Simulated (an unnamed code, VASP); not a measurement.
Two plane-wave programs on Ti6H

File INCAR:

```
SYSTEM = Ti6H
ALGO = Normal ; DIPOL = 0.5 0.5 0.339
EDIFF = 1E-7 ; ENCUT = 520
GGA = PE ; IDIPOL = 3
ISIF = 2 ; ISMEAR = 0
LASPH = .True. ; LCHARG = .True.
LDIPOL = .True. ; LELF = .True.
LREAL = .False. ; LVACPOTAV = .True.
LVHAR = .True. ; LWAVE = .False.
NBANDS = 46 ; NELM = 60
PREC = Accurate ; SIGMA = 0.1
```

KPOINTS

```
k-points
0
Gamma
  9 6 1
  0 0 0
```

Contents of POSCAR:

```
Ti6H
1.0
    2.8321726458      0.0000000000      0.0000000000
    0.0000000000      4.5795363026      0.0000000000
    0.0000000000      0.0000000000     23.5510893874
Ti H
6 1
Direct
    0.5000000000      0.0000000000      0.1698435233
    0.0000000000      0.5000000000      0.2259767339
    0.5000000000      0.0000000000      0.2821099444
    0.5000000000      0.5000000000      0.3394934593
    0.0000000000      0.0000000000      0.3940191404
    0.5000000000      0.5000000000      0.4480085492
    0.6250000000      0.6250000000      0.5146721321
```

Input for the unnamed code:

```yaml
crystal:
  lattice:
    - [2.8321726458, 0.0, 0.0]
    - [0.0, 4.5795363026, 0.0]
    - [0.0, 0.0, 23.5510893874]
  atoms:
    - { symbol: Ti, position: [0.5, 0.0, 0.1698435233] }
    - { symbol: Ti, position: [0.0, 0.5, 0.2259767339] }
    - { symbol: Ti, position: [0.5, 0.0, 0.2821099444] }
    - { symbol: Ti, position: [0.5, 0.5, 0.3394934593] }
    - { symbol: Ti, position: [0.0, 0.0, 0.3940191404] }
    - { symbol: Ti, position: [0.5, 0.5, 0.4480085492] }
    - { symbol: H, position: [0.625, 0.625, 0.5146721321] }
basis:
  ecutwfc: 420
kpoints:
  mp_grid: { grid: [9, 6, 1] }
hamiltonian:
  xc: pbe
scf:
  occupations: { method: gaussian, width: 0.1 }
output:
  forces: true
  eigenvalues: true
efield:
  axis: 3
  dipole_correction: true
  ramp_width: 0.04
```

Alike in both runs: task single point; functional PBE; k mesh 9 × 6 × 1; occupations gaussian, width 0.1 eV; no spin polarisation.

|  | VASP | unnamed code |
| --- | --- | --- |
| version | VASP 6.6.1 | unnamed code |
| potentials or method | VASP PAW PBE potentials, release 64 (Ti_sv, H) | scalar-relativistic, plane waves, PAW |
| plane-wave cutoff (eV) | 520 | 420 |
| valence electrons in the cell | 73 | 73 |

```csv
,VASP,unnamed code,unnamed code less VASP
gap on the k mesh at the Fermi level (eV),none,none,-
rms of the force components (eV/Å),0.234,0.234,-0.0004
"work function, face that differs most (eV)",3.40,3.40,-0.002
```

Atom by atom the forces differ by 0.004 eV/Å (rms over components). A gap of «none» marks a metal or a gap that the smearing closes. The functional is the same, so the differences come from potentials, cutoffs and numerics.

Time and hardware:

- unnamed code: 26 s of wall time on 1 thread of an Arm Neoverse V2, started by `dft run input.yaml --threads 1 --pin off --max-ram 3072MiB --backend cpu --events-out ev --progress --plain --runs-dir out`.

Each run was timed once on a host shared with other jobs, which can slow it. A time includes anything else that the run computed. The unnamed code was a development build.
